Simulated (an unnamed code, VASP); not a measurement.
**One calculation of Cr, two programs**

INCAR

```
SYSTEM = Cr
PREC = Accurate
ENCUT = 500
EDIFF = 1E-6
ISMEAR = -1
SIGMA = 0.05
LREAL = .False.
LASPH = .True.
NELM = 200
ALGO = Normal
ISIF = 2
LWAVE = .False.
LCHARG = .False.
ISPIN = 2
MAGMOM = -0.002 0.102 0.102
LORBIT = 11
LMAXMIX = 4
GGA = RP
NBANDS = 29
GGA_COMPAT = .False.
```

File KPOINTS:

```
Automatic mesh
0
Gamma
  10 10 15
  0 0 0
```

Contents of POSCAR:

```
Cr
1.0
    4.1456433283      0.0000000000      0.0000000000
   -2.0728216641      3.5902324373      0.0000000000
    0.0000000000      0.0000000000      2.2422060476
Cr
3
Direct
    1.0000000000      1.0000000000      0.0000000000
    0.3333333333      0.6666666667      0.5000000000
    0.6666666667      0.3333333333      0.5000000000
```

Input for the unnamed code:

```yaml
crystal:
  lattice:
    - [4.1456433283, 0.0, 0.0]
    - [-2.0728216641, 3.5902324373, 0.0]
    - [0.0, 0.0, 2.2422060476]
  atoms:
    - { symbol: Cr, position: [1.0, 1.0, 0.0], spin: -0.002 }
    - { symbol: Cr, position: [0.3333333333, 0.6666666667, 0.5], spin: 0.102 }
    - { symbol: Cr, position: [0.6666666667, 0.3333333333, 0.5], spin: 0.102 }
hamiltonian:
  xc: rpbe
  pseudopotentials:
    kind: paw
    paw:
      Cr: "pseudopotentials/Cr.paw"
basis:
  ecutwfc: 420
  fft_grid_basis: typed
kpoints:
  mp_grid: { grid: [10, 10, 15], shift: [0, 0, 0] }
magnetization:
  spin_polarized: true
scf:
  occupations: { method: fermi_dirac, width: 0.05 }
  lower_state_search: "off"
output:
  stress: true
```

Alike in both runs: task single point; functional RPBE; k mesh 10 × 10 × 15; occupations fermi-dirac, width 0.05 eV; collinear spin.

|  | VASP | unnamed code |
| --- | --- | --- |
| version | VASP 6.6.1 | unnamed code |
| potentials or method | VASP PAW PBE potentials, release 64 (Cr_pv) | plane waves (420 eV) with PAW, scalar-relativistic |
| plane-wave cutoff (eV) | 500 | 420 |
| valence electrons in the cell | 36 | 42 |

```tsv
	VASP	unnamed code	unnamed code less VASP
pressure (GPa)	21.9	22.3	+0.41
traceless stress, the component that is largest in VASP (GPa)	1.92	1.84	-0.079
net moment per atom (μB)	0.00	0.00	-0.001
```

VASP's potentials were made for PBE, not for RPBE. VASP's potentials hold 36 valence electrons a cell and the unnamed code's 42, so a difference there can come from the potentials and not from the codes. The unnamed code's warnings: seeded moment not kept.

Time and hardware:

- unnamed code: 15 s of wall time on 2 threads of an Arm Neoverse V1.

Each time is that of a single run on a host shared with other jobs, which can slow it. A time includes anything else that the run computed. The unnamed code was a development build.
